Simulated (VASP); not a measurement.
A run of VASP 6.6.1 is set up as follows.

The input INCAR:

```
ALGO = Normal
EDIFF = 1E-6
ENCUT = 500
GGA = PS
GGA_COMPAT = F
ISIF = 2
ISMEAR = -1
LASPH = T
LCHARG = F
LREAL = F
LWAVE = F
NBANDS = 43
NELM = 120
PREC = Accurate
SIGMA = 0.05
```

File KPOINTS:

```
k-points
0
Gamma
  6 6 4
```

POSCAR

```
Sc3TlAs4
1.0
    6.5118652892     -1.9389597730     -0.0599929930
    6.5120129872      1.9394512035     -0.0599184361
   -1.2320800793      0.0000756266      6.7680219200
Sc Tl As
3 1 4
Direct
    0.4996364574      0.5007028487      0.5001941872
    0.7352579697      0.7363362039      0.2437333418
    0.2640247247      0.2650696217      0.7567393227
   -0.0003796909      0.0007986852      0.0002241879
    0.3634331778      0.3644417770      0.1458406699
    0.6357890032      0.6370201727      0.8545689294
    0.1253741527      0.1264892068      0.3957334184
    0.8739064721      0.8749229651      0.6047365436
```

Potentials or basis: VASP PAW PBE potentials, release 64 (Sc_sv, Tl_d, As).

Run with:

```sh
$ cat potpaw_PBE.64/Sc_sv/POTCAR potpaw_PBE.64/Tl_d/POTCAR potpaw_PBE.64/As/POTCAR > POTCAR
$ mpirun -np 1 vasp_std > vasp.out
```

Question: What does it give for the pressure?

Answer: 0.2 GPa.

Question: Estimate the largest force.

Answer: 0.007 eV/Å.

Question: Predict the band gap on the k mesh.

Answer: Zero (bands 33 and 34 overlap by 1.33 eV).

Forces in eV/Å, atoms in the order of the input:
```
Sc  -0.001  0.000  0.001
Sc   0.003  0.000 -0.006
Sc  -0.002  0.001  0.005
Tl  -0.001  0.000  0.000
As  -0.004  0.000  0.000
As   0.004 -0.001  0.001
As  -0.006  0.000  0.000
As   0.006  0.000  0.000
```

Caveat: the PAW data sets were made with another functional, which shifts forces and pressure a little; spin-orbit coupling is left out, which moves the levels of the heavy elements.

The PBEsol single point behind this (8 atoms in its input) needed 19 min (wall time) on one MPI rank of Intel Xeon 8259CL. The host was shared, so the time is rough.
